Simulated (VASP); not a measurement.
# Hf5H2 (P-3m1) in VASP: further runs, part 2 of 2

VASP 6.6.1. Earlier steps stand in the parts before.

## (3) Single point, PBE

This run uses another cell than the first one, of 16.84 Å³/atom.

The input, INCAR:

```
PREC = Accurate
ENCUT = 520
EDIFF = 1E-7
ISMEAR = 0
SIGMA = 0.1
LREAL = False
LASPH = True
NELM = 100
ALGO = Normal
ISIF = 2
LWAVE = False
LCHARG = False
GGA = PE
NBANDS = 35
```

The input, KPOINTS:

```
Automatic mesh
0
Gamma
  12 12 4
```

The input, POSCAR:

```
Hf5H2
1.0
    3.2046950452      0.0000000000      0.0000000000
   -1.6023475226      2.7753473205      0.0000000000
    0.0000000000      0.0000000000     13.2515381265
Hf H
5 2
Direct
    0.6666666667      0.3333333333      0.3872571066
    0.3333333333      0.6666666667      0.6127428934
    0.0000000000      0.0000000000      0.0000000000
    0.6666666667      0.3333333333      0.8065678559
    0.3333333333      0.6666666667      0.1934321441
    0.6666666667      0.3333333333      0.5447155375
    0.3333333333      0.6666666667      0.4552844625
```

Potentials or basis: VASP PAW PBE potentials, release 64 (Hf_pv, H).

Command:

```bash
$ cat potpaw_PBE.64/Hf_pv/POTCAR potpaw_PBE.64/H/POTCAR > POTCAR
$ mpirun -np 1 vasp_std > vasp.out
```

It took 2.5 min on 1 thread of Intel Xeon 6975P-C (Granite Rapids), shared host; peak memory 0.36 GiB.

The run converged. Its results:

```yaml
Free_energy: -57.4438 eV
Pressure: -0.5 GPa
Largest_force: 0.013 eV/Å
Band_gap_on_the_k_mesh: zero (bands 26 and 27 overlap by 1.80 eV)
```

Forces on the atoms (eV/Å):
```
Hf   0.000  0.000  0.013
Hf   0.000  0.000 -0.013
Hf   0.000  0.000  0.000
Hf   0.000  0.000  0.000
Hf   0.000  0.000  0.000
H    0.000  0.000  0.003
H    0.000  0.000 -0.003
```

Levels at points of the mesh, in eV from the Fermi level:
```tsv
k point	band 22	band 23	band 24	band 25	band 26	band 27	band 28	band 29	band 30	band 31
(0.00, 0.00, 0.00)	-0.57	0.17	0.38	1.00	1.00	1.02	1.02	1.32	1.43	1.43
(0.50, 0.00, 0.00)	-1.89	-1.51	-1.31	-0.89	0.09	0.80	0.82	1.14	1.27	1.31
(0.00, 0.00, 0.50)	-0.79	0.35	0.67	0.97	0.97	1.05	1.07	1.07	1.33	1.33
(0.50, 0.00, 0.50)	-1.91	-1.63	-1.14	-0.76	0.04	0.57	0.70	1.01	1.26	1.84
```

Caveat: spin-orbit coupling is left out, which moves the levels of the heavy elements.

## (4) Single point, PBE

This run uses another cell than the first one, of 17.03 Å³/atom.

The input, INCAR:

```
SYSTEM = Hf5H2
PREC = Accurate ; ENCUT = 520
EDIFF = 1E-6 ; ISMEAR = 0
SIGMA = 0.1 ; LREAL = .False.
LASPH = .True. ; NELM = 60
ALGO = Normal ; ISIF = 2
LWAVE = .False. ; LCHARG = .False.
GGA = PE ; NBANDS = 35
```

The input, KPOINTS:

```
Automatic mesh
0
Gamma
  12 12 4
  0 0 0
```

The input, POSCAR:

```
Hf5H2
1.0
    3.2329944900      0.0000000000      0.0000000000
   -1.6164972450      2.7998553586      0.0000000000
    0.0000000000      0.0000000000     13.1672677944
Hf H
5 2
Direct
    0.0000000000      0.0000000000      0.0000000000
    0.6666666667      0.3333333333      0.7883480823
    0.3333333333      0.6666666667      0.2116519177
    0.6666666667      0.3333333333      0.4013249299
    0.3333333333      0.6666666667      0.5986750701
    0.0000000000      0.0000000000      0.1514969351
    0.0000000000      0.0000000000      0.8485030649
```

Potentials or basis: VASP PAW PBE potentials, release 64 (Hf_pv, H).

Command:

```bash
$ cat potpaw_PBE.64/Hf_pv/POTCAR potpaw_PBE.64/H/POTCAR > POTCAR
$ mpirun -np 1 vasp_std > vasp.out
```

OUTCAR:

```text
SYSTEM = Hf5H2
   PREC = Accurate
   ENCUT = 520
   EDIFF = 1E-6
   ISMEAR = 0
   LREAL = .False.
   LASPH = .True.
   NELM = 60
   ISIF = 2
   GGA = PE

 ion  position               nearest neighbor table
   1  0.000  0.000  0.000-   6 1.99   7 1.99   2 3.35   3 3.35   3 3.35   2 3.35   2 3.35   3 3.35

   2  0.667  0.333  0.788-   7 2.03   7 2.03   7 2.03   5 3.12   5 3.12   5 3.12   1 3.35   1 3.35
                             1 3.35
   3  0.333  0.667  0.212-   6 2.03   6 2.03   6 2.03   4 3.12   4 3.12   4 3.12   1 3.35   1 3.35
[... 1126 lines left out ...]
  -------------------------------------------------------------------------------------
  Total       -0.3716007     -0.3716007     -0.4506156      0.0000000     -0.0000000      0.0000000
  in kB       -4.9951769     -4.9951769     -6.0573214      0.0000000     -0.0000000      0.0000000
  external PRESSURE =      -5.3492251 kB  Pullay stress =       0.0000000 kB

 VOLUME and BASIS-vectors are now :
 -----------------------------------------------------------------------------
  energy-cutoff  :      520.00
  volume of cell :      119.19
      direct lattice vectors                 reciprocal lattice vectors
     3.232994490  0.000000000  0.000000000     0.309310765  0.178580654  0.000000000
    -1.616497245  2.799855359  0.000000000     0.000000000  0.357161307  0.000000000
     0.000000000  0.000000000 13.167267794     0.000000000  0.000000000  0.075945900

 POSITION                                       TOTAL-FORCE (eV/Angst)
 -----------------------------------------------------------------------------------
      0.00000      0.00000      0.00000         0.000000      0.000000      0.000000
      1.61650      0.93329     10.38039         0.000000     -0.000000      0.003232
     -0.00000      1.86657      2.78688        -0.000000      0.000000     -0.003232
      1.61650      0.93329      5.28435        -0.000000      0.000000     -0.004413
     -0.00000      1.86657      7.88291         0.000000      0.000000      0.004413
      0.00000      0.00000      1.99480         0.000000      0.000000     -0.003552
      0.00000      0.00000     11.17247         0.000000     -0.000000      0.003552
 -----------------------------------------------------------------------------------
    total drift:                                0.000000     -0.000000      0.000000

  FREE ENERGIE OF THE ION-ELECTRON SYSTEM (eV)
  ---------------------------------------------------
  free  energy   TOTEN  =       -57.5851532482 eV

  energy  without entropy=      -57.5583360838  energy(sigma->0) =      -57.57174467
```

OSZICAR:

```text
N       E                     dE             d eps       ncg     rms          rms(c)
DAV:   1     0.205008035723E+03    0.20501E+03   -0.28551E+04  4990   0.141E+03
DAV:   2    -0.468653593960E+02   -0.25187E+03   -0.24266E+03  5613   0.344E+02
DAV:   3    -0.602989570369E+02   -0.13434E+02   -0.12943E+02  6404   0.496E+01
[... 14 lines left out ...]
DAV:  18    -0.575851707701E+02    0.68006E-05   -0.23350E-04  6030   0.804E-02    0.250E-01
DAV:  19    -0.575851605214E+02    0.10249E-04   -0.16686E-05  5613   0.232E-02    0.193E-01
DAV:  20    -0.575851558994E+02    0.46219E-05   -0.69541E-06  5808   0.178E-02    0.114E-01
DAV:  21    -0.575851537232E+02    0.21763E-05   -0.42584E-06  5286   0.139E-02    0.497E-02
DAV:  22    -0.575851532482E+02    0.47491E-06   -0.25462E-06  4242   0.989E-03
   1 F= -.57585153E+02 E0= -.57571745E+02  d E =-.268172E-01
```

stdout:

```text
POSCAR found type information on POSCAR HfH
 POSCAR found :  2 types and       7 ions
 scaLAPACK will be used
 LDA part: xc-table for (Slater+PW92), standard interpolation
 POSCAR, INCAR and KPOINTS ok, starting setup
 FFT: planning ... GRIDC
 FFT: planning ... GRID_SOFT
 FFT: planning ... GRID
 WAVECAR not read
 entering main loop
```

Run time: 2.8 min. Hardware: 1 thread of Intel Xeon 6975P-C (Granite Rapids), shared host; peak memory 0.36 GiB.

What came out:

| Property | Result |
| --- | --- |
| Free energy | -57.5852 eV |
| Pressure | -0.5 GPa |
| Largest force | 0.004 eV/Å |
| Band gap on the k mesh | zero (bands 26 and 27 overlap by 1.37 eV) |

Forces in eV/Å, atoms in the order of the input:
```
Hf   0.000  0.000  0.000
Hf   0.000  0.000  0.003
Hf   0.000  0.000 -0.003
Hf   0.000  0.000 -0.004
Hf   0.000  0.000  0.004
H    0.000  0.000 -0.004
H    0.000  0.000  0.004
```

Caveat: spin-orbit coupling is left out, which moves the levels of the heavy elements.

## (5) Summary

```csv
cell,gap on the mesh (eV),pressure (GPa)
"a = 3.200, b = 3.200, c = 13.033 Å, angles 90.0, 90.0, 120.0°, 7 atoms, atomic positions A",none,3.1
"a = 3.205, b = 3.205, c = 13.252 Å, angles 90.0, 90.0, 120.0°, 7 atoms, atomic positions B",none,-0.5
"a = 3.233, b = 3.233, c = 13.167 Å, angles 90.0, 90.0, 120.0°, 7 atoms, atomic positions A",none,-0.5
```

Alike in all rows: task single point; level PBE; potentials or basis VASP PAW PBE potentials, release 64 (Hf_pv, H); no spin polarisation; k mesh 12 × 12 × 4; cutoff (eV) 520; smearing gaussian 0.1 eV.

Caveats: spin-orbit coupling is left out, which moves the levels of the heavy elements; the cell stands under pressure (at least some runs).

Total energies depend on the potentials used, so only differences within one code and one set of settings carry meaning.
